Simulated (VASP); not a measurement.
Wanted: the native input for a VASP 6.6.1 run.

* Task: single point
* Functional: PBE
* Potentials or basis: VASP PAW PBE potentials, release 64 (Ba_sv, Ti_sv, O)
* Cutoff: 600 eV
* k mesh: 5 × 5 × 5
* Occupations: fermi-dirac, width 0.01 eV
* Spin: no spin polarisation
* Dipole correction: no
* Further INCAR settings: ALGO = Normal; EDIFF = 1e-06; NBANDS = 28

The structure of BaTiO3 lies in POSCAR:

```
BaTiO3
1.0
    3.9273894682      0.0000000000      0.0000000000
    0.0000000000      3.9273894682      0.0000000000
    0.0000000000      0.0000000000      3.9452599838
Ba Ti O
1 1 3
Direct
    0.0000000000      0.0000000000      0.0000000000
    0.5000000000      0.5000000000      0.4900000000
    0.5000000000      0.5000000000      0.0190000000
    0.5000000000      0.0000000000      0.5170000000
    0.0000000000      0.5000000000      0.5170000000
```

One way to write it, as run:

INCAR

```
PREC = Accurate ; ENCUT = 600
EDIFF = 1E-6 ; ISMEAR = -1
SIGMA = 0.01 ; LREAL = F
LASPH = T ; NELM = 120
ALGO = Normal ; ISIF = 2
LWAVE = F ; LCHARG = F
GGA = PE ; NBANDS = 28
GGA_COMPAT = F
```

KPOINTS

```
regular mesh
0
Gamma
  5 5 5
```

Potentials or basis: VASP PAW PBE potentials, release 64 (Ba_sv, Ti_sv, O).

The run is started by

```bash
$ cat potpaw_PBE.64/Ba_sv/POTCAR potpaw_PBE.64/Ti_sv/POTCAR potpaw_PBE.64/O/POTCAR > POTCAR
$ mpirun -np 1 vasp_std > vasp.out
```

Results of the run:

```json
{"Pressure": "15.1 GPa", "Largest force": "0.134 eV/Å", "Band gap on the k mesh": "2.05 eV (least direct gap 2.13 eV)"}
```

Caveat: the cell stands under pressure; spin-orbit coupling is left out, which moves the levels of the heavy elements.

It took 32 s on 1 thread of Intel Xeon 8481C, on a shared host, peak memory 0.2 GiB.
